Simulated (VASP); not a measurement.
# Sr3Zn in VASP: further runs

The runs below take Sr3Zn through single point, with PBE.

Everything below comes from runs of VASP 6.6.1. Logs are shortened: lines on timing, memory, paths and dates and some standing lists are left out, and cuts for length are marked.

## Step 1: The cell of the first run

Symmetry: Pm-3m, No. 221, cubic system. Conventional cell: a = 5.480 Å, b = 5.480 Å, c = 5.480 Å, α = 90.00°, β = 90.00°, γ = 90.00°. Sr (site symmetry 4/mmm) has 8 Sr at 3.87 Å and 4 Zn at 3.87 Å within 5.1 Å. Zn (site symmetry m-3m) has 12 Sr at 3.87 Å within 5.1 Å.

## Step 2: Single point, PBE

INCAR

```
SYSTEM = Sr3Zn
PREC = Accurate
ENCUT = 520
EDIFF = 1E-7
ISMEAR = -1
SIGMA = 0.05
LREAL = .FALSE.
LASPH = .TRUE.
NELM = 60
ALGO = Normal
ISIF = 2
LWAVE = .FALSE.
LCHARG = .FALSE.
GGA = PE
NBANDS = 29
```

KPOINTS

```
Automatic mesh
0
G
  5 5 5
  0 0 0
```

POSCAR

```
Sr3Zn
1.0
    5.4799420000      0.0000000000      0.0000000000
    0.0000000000      5.4799420000      0.0000000000
    0.0000000000      0.0000000000      5.4799420000
Sr Zn
3 1
Direct
    0.0000000000      0.5000000000      0.5000000000
    0.5000000000      0.5000000000      0.0000000000
    0.5000000000      0.0000000000      0.5000000000
    0.0000000000      0.0000000000      0.0000000000
```

Potentials or basis: VASP PAW PBE potentials, release 64 (Sr_sv, Zn).

Run with:

```sh
$ cat potpaw_PBE.64/Sr_sv/POTCAR potpaw_PBE.64/Zn/POTCAR > POTCAR
$ mpirun -np 1 vasp_std > vasp.out
```

OUTCAR:

```text
SYSTEM = Sr3Zn
   PREC = Accurate
   ENCUT = 520
   EDIFF = 1E-7
   ISMEAR = -1
   LREAL = .FALSE.
   LASPH = .TRUE.
   NELM = 60
   ISIF = 2
   GGA = PE

 ion  position               nearest neighbor table
   1  0.000  0.500  0.500-   2 3.87   3 3.87   4 3.87   2 3.87   4 3.87   3 3.87   4 3.87   4 3.87
                             2 3.87   3 3.87   2 3.87   3 3.87
   2  0.500  0.500  0.000-   1 3.87   3 3.87   4 3.87   1 3.87   3 3.87   3 3.87   4 3.87   3 3.87
                             1 3.87   4 3.87   1 3.87   4 3.87
   3  0.500  0.000  0.500-   1 3.87   2 3.87   4 3.87   2 3.87   4 3.87   1 3.87   2 3.87   2 3.87
                             1 3.87   4 3.87   4 3.87   1 3.87
   4  0.000  0.000  0.000-   1 3.87   2 3.87   3 3.87   1 3.87   3 3.87   1 3.87   2 3.87   1 3.87
                             2 3.87   3 3.87   3 3.87   2 3.87

  LATTYP: Found a simple cubic cell.
 ALAT       =     5.4799420000

  Lattice vectors:

 A1 = (   5.4799420000,   0.0000000000,   0.0000000000)
 A2 = (   0.0000000000,   5.4799420000,   0.0000000000)
 A3 = (   0.0000000000,   0.0000000000,   5.4799420000)

Analysis of symmetry for initial positions (statically):
=====================================================================
 Subroutine PRICEL returns:
 Original cell was already a primitive cell.

 Routine SETGRP: Setting up the symmetry group for a
 simple cubic supercell.

 Subroutine GETGRP returns: Found 48 space group operations
 (whereof 48 operations were pure point group operations)
 out of a pool of 48 trial point group operations.

The static configuration has the point symmetry O_h .

Analysis of symmetry for dynamics (positions and initial velocities):
=====================================================================
 Subroutine PRICEL returns:
 Original cell was already a primitive cell.

 Routine SETGRP: Setting up the symmetry group for a
 simple cubic supercell.

 Subroutine GETGRP returns: Found 48 space group operations
 (whereof 48 operations were pure point group operations)
 out of a pool of 48 trial point group operations.

The dynamic configuration has the point symmetry O_h .

 Subroutine INISYM returns: Found 48 space group operations
 (whereof 48 operations are pure point group operations),
 and found     1 'primitive' translations

----------------------------------------------------------------------------------------

                                     Primitive cell

  volume of cell :     164.5614

  direct lattice vectors                    reciprocal lattice vectors
     5.479942000  0.000000000  0.000000000     0.182483683  0.000000000  0.000000000
     0.000000000  5.479942000  0.000000000     0.000000000  0.182483683  0.000000000
     0.000000000  0.000000000  5.479942000     0.000000000  0.000000000  0.182483683

  length of vectors
     5.479942000  5.479942000  5.479942000     0.182483683  0.182483683  0.182483683

  position of ions in fractional coordinates (direct lattice)
     0.000000000  0.500000000  0.500000000
     0.500000000  0.500000000  0.000000000
     0.500000000  0.000000000  0.500000000
     0.000000000  0.000000000  0.000000000

  ion indices of the primitive-cell ions
   primitive index   ion index
                 1           1
                 2           2
                 3           3
                 4           4

----------------------------------------------------------------------------------------

 KPOINTS: Automatic mesh

Automatic generation of k-mesh.
 Grid dimensions read from file:
 generate k-points for:    5    5    5

 Generating k-lattice:

  Cartesian coordinates                     Fractional coordinates (reciprocal lattice)
     0.036496737  0.000000000  0.000000000     0.200000000  0.000000000  0.000000000
     0.000000000  0.036496737  0.000000000     0.000000000  0.200000000  0.000000000
     0.000000000  0.000000000  0.036496737     0.000000000  0.000000000  0.200000000

  Length of vectors
     0.036496737  0.036496737  0.036496737

  Shift w.r.t. Gamma in fractional coordinates (k-lattice)
     0.000000000  0.000000000  0.000000000

 Subroutine IBZKPT returns following result:
 ===========================================

 Found     10 irreducible k-points:

 Following reciprocal coordinates:
            Coordinates               Weight
  0.000000  0.000000  0.000000      1.000000
  0.200000  0.000000  0.000000      6.000000
  0.400000  0.000000  0.000000      6.000000
  0.200000  0.200000  0.000000     12.000000
  0.400000  0.200000  0.000000     24.000000
  0.400000  0.400000  0.000000     12.000000
  0.200000  0.200000  0.200000      8.000000
  0.400000  0.200000  0.200000     24.000000
  0.400000  0.400000  0.200000     24.000000
  0.400000  0.400000  0.400000      8.000000
   k-points           NKPTS =     10   k-points in BZ     NKDIM =     10   number of bands    NBANDS=     29
   number of dos      NEDOS =    301   number of ions     NIONS =      4
   total plane-waves  NPLWV =  74088
   dimension x,y,z NGX =    42 NGY =   42 NGZ =   42
   dimension x,y,z NGXF=    84 NGYF=   84 NGZF=   84
   ions per type =               3   1
   NGX,Y,Z   is equivalent  to a cutoff of  12.74, 12.74, 12.74 a.u.
   NGXF,Y,Z  is equivalent  to a cutoff of  25.48, 25.48, 25.48 a.u.
 SYSTEM =  Sr3Zn
   PREC   = accura    normal or accurate (medium, high low for compatibility)
   ISTART =      0    job   : 0-new  1-cont  2-samecut
   ICHARG =      2    charge: 1-file 2-atom 10-const
   ISPIN  =      1    spin polarized calculation?
   LNONCOLLINEAR =      F non collinear calculations
   LSORBIT =      F    spin-orbit coupling
   LASPH  =      T    aspherical Exc in radial PAW
   ENCUT  =  520.0 eV  38.22 Ry    6.18 a.u.  10.19 10.19 10.19*2*pi/ulx,y,z
   NELM   =     60;   NELMIN=  2; NELMDL= -5     # of ELM steps
   EDIFF  = 0.1E-06   stopping-criterion for ELM
   LREAL  =      F    real-space projection
   EDIFFG = 0.1E-05   stopping-criterion for IOM
   NSW    =      0    number of steps for IOM
   IBRION =     -1    ionic relax: 0-MD 1-quasi-New 2-CG
   NFREE  =      0    steps in history (QN), initial steepest desc. (CG)
   ISIF   =      2    stress and relaxation
   ISYM   =      2    0-nonsym 1-usesym 2-fastsym
   POTIM  = 0.5000    time-step for ionic-motion
   TEBEG  =    0.0;   TEEND  =   0.0 temperature during run
   PSTRESS=    0.0 pullay stress
   NELECT =      42.0000    total number of electrons
   NUPDOWN=      -1.0000    fix difference up-down
   EMIN   =  10.00;   EMAX   =-10.00  energy-range for DOS
   EFERMI =   0.00;   METHOD = LEGACY
   ISMEAR =    -1;   SIGMA  =   0.05  broadening in eV -4-tet -1-fermi 0-gaus
   EFERMI_NEDOS =   21; number of points for ismear=-14 and -15
   IALGO  =     38    algorithm
   IMIX   =      4    mixing-type and parameters
     AMIX     =   0.40;   BMIX     =  1.00
     AMIX_MAG =   1.60;   BMIX_MAG =  1.00
  volume/ion in A,a.u.               =      41.14       277.63
  Fermi-wavevector in a.u.,A,eV,Ry     =   1.038441  1.962370 14.671984  1.078360
  Thomas-Fermi vector in A             =   2.172926
   LORBIT       =      0    0 simple, 1 ext, 2 COOP (PROOUT), +10 PAW based schemes
   GGA     = PE    functional components
   LHFCALC =     F    Hartree Fock is set to
   AEXX    =    0.0000 exact exchange contribution
   IVDW    =     0    specifies the selected vdW correction
   LEPSILON=     F    determine dielectric tensor
   LRPA    =     F    only Hartree local field effects (RPA)
 non-spin polarized calculation
  energy-cutoff  :      520.00
  volume of cell :      164.56
 maximum number of plane-waves:      4447
 NGX is ok and might be reduce to    42
   NGX = 21   NGY = 21   NGZ = 21

 number of electron      41.9999978 magnetization

 Free energy of the ion-electron system (eV)
  ---------------------------------------------------
  ext. energy  EPLUGINS =         0.00000000
  ---------------------------------------------------
  free energy    TOTEN  =        -5.71757251 eV

  energy without entropy =       -5.66596614  energy(sigma->0) =       -5.69176932

 E-fermi :   1.8306     XC(G=0):  -8.0572

 val. band max:        1.8032763818   @ k =   0.4000   0.2000   0.2000
 cond. band min:       1.8426415771   @ k =   0.2000   0.2000   0.2000
 fundamental gap:      0.0393651953
 Fermi energy:         1.8306457853

 k-point     1 :       0.0000    0.0000    0.0000
  band No.  band energies     occupation
      1     -34.5146      2.00000
      2     -34.4642      2.00000
      3     -34.4642      2.00000
      4     -16.6717      2.00000
      5     -16.6717      2.00000
      6     -16.6717      2.00000
[... 21 lines left out ...]
     28       4.4811      0.00000
     29       5.5571      0.00000

 k-point     2 :       0.2000    0.0000    0.0000
  band No.  band energies     occupation
      1     -34.5103      2.00000
      2     -34.4684      2.00000
      3     -34.4641      2.00000
      4     -16.6540      2.00000
      5     -16.6540      2.00000
      6     -16.6441      2.00000
[... 21 lines left out ...]
     28       4.5686      0.00000
     29       5.2389      0.00000

 k-point     3 :       0.4000    0.0000    0.0000
  band No.  band energies     occupation
      1     -34.5005      2.00000
      2     -34.4782      2.00000
      3     -34.4641      2.00000
      4     -16.6170      2.00000
      5     -16.6170      2.00000
      6     -16.5695      2.00000
[... 21 lines left out ...]
     28       4.1238      0.00000
     29       4.7319      0.00000

 k-point     4 :       0.2000    0.2000    0.0000
  band No.  band energies     occupation
      1     -34.5064      2.00000
      2     -34.4699      2.00000
      3     -34.4664      2.00000
      4     -16.6652      2.00000
      5     -16.6356      2.00000
      6     -16.5981      2.00000
[... 149 lines left out ...]
     28       4.5646      0.00000
     29       5.0629      0.00000

 k-point     9 :       0.4000    0.4000    0.2000
  band No.  band energies     occupation
      1     -34.4876      2.00000
      2     -34.4792      2.00000
      3     -34.4756      2.00000
      4     -16.7043      2.00000
      5     -16.6309      2.00000
      6     -16.5813      2.00000
[... 21 lines left out ...]
     28       4.7444      0.00000
     29       4.9542      0.00000

 k-point    10 :       0.4000    0.4000    0.4000
  band No.  band energies     occupation
      1     -34.4839      2.00000
      2     -34.4791      2.00000
      3     -34.4791      2.00000
      4     -16.7605      2.00000
      5     -16.6324      2.00000
      6     -16.6299      2.00000
[... 21 lines left out ...]
     28       4.5487      0.00000
     29       5.0249      0.00000

------------------------ aborting loop because EDIFF is reached ----------------------------------------

  FORCE on cell =-STRESS in cart. coord.  units (eV):
  Direction    XX          YY          ZZ          XY          YZ          ZX
  --------------------------------------------------------------------------------------
  -------------------------------------------------------------------------------------
  Total        0.0896599      0.0896599      0.0896599      0.0000000      0.0000000     -0.0000000
  in kB        0.8729334      0.8729334      0.8729334      0.0000000      0.0000000     -0.0000000
  external PRESSURE =       0.8729334 kB  Pullay stress =       0.0000000 kB

 VOLUME and BASIS-vectors are now :
 -----------------------------------------------------------------------------
  energy-cutoff  :      520.00
  volume of cell :      164.56
      direct lattice vectors                 reciprocal lattice vectors
     5.479942000  0.000000000  0.000000000     0.182483683  0.000000000  0.000000000
     0.000000000  5.479942000  0.000000000     0.000000000  0.182483683  0.000000000
     0.000000000  0.000000000  5.479942000     0.000000000  0.000000000  0.182483683

 POSITION                                       TOTAL-FORCE (eV/Angst)
 -----------------------------------------------------------------------------------
      0.00000      2.73997      2.73997         0.000000      0.000000      0.000000
      2.73997      2.73997      0.00000         0.000000      0.000000      0.000000
      2.73997      0.00000      2.73997         0.000000      0.000000      0.000000
      0.00000      0.00000      0.00000         0.000000      0.000000      0.000000
 -----------------------------------------------------------------------------------
    total drift:                                0.000000     -0.000000     -0.000000

  FREE ENERGIE OF THE ION-ELECTRON SYSTEM (eV)
  ---------------------------------------------------
  free  energy   TOTEN  =        -5.7175725078 eV

  energy  without entropy=       -5.6659661359  energy(sigma->0) =       -5.69176932
```

It took 65 s on 1 thread of Intel Xeon Platinum 8259CL at 2.50GHz (Skylake/Cascade Lake), shared host; peak memory 0.26 GiB.

What came out:

| Quantity | Value |
| --- | --- |
| Free energy | -5.7176 eV |
| Pressure | 0.1 GPa |
| Band gap on the k mesh | zero (bands 21 and 22 overlap by 0.43 eV) |

(Part 1 of 3 ends here.)
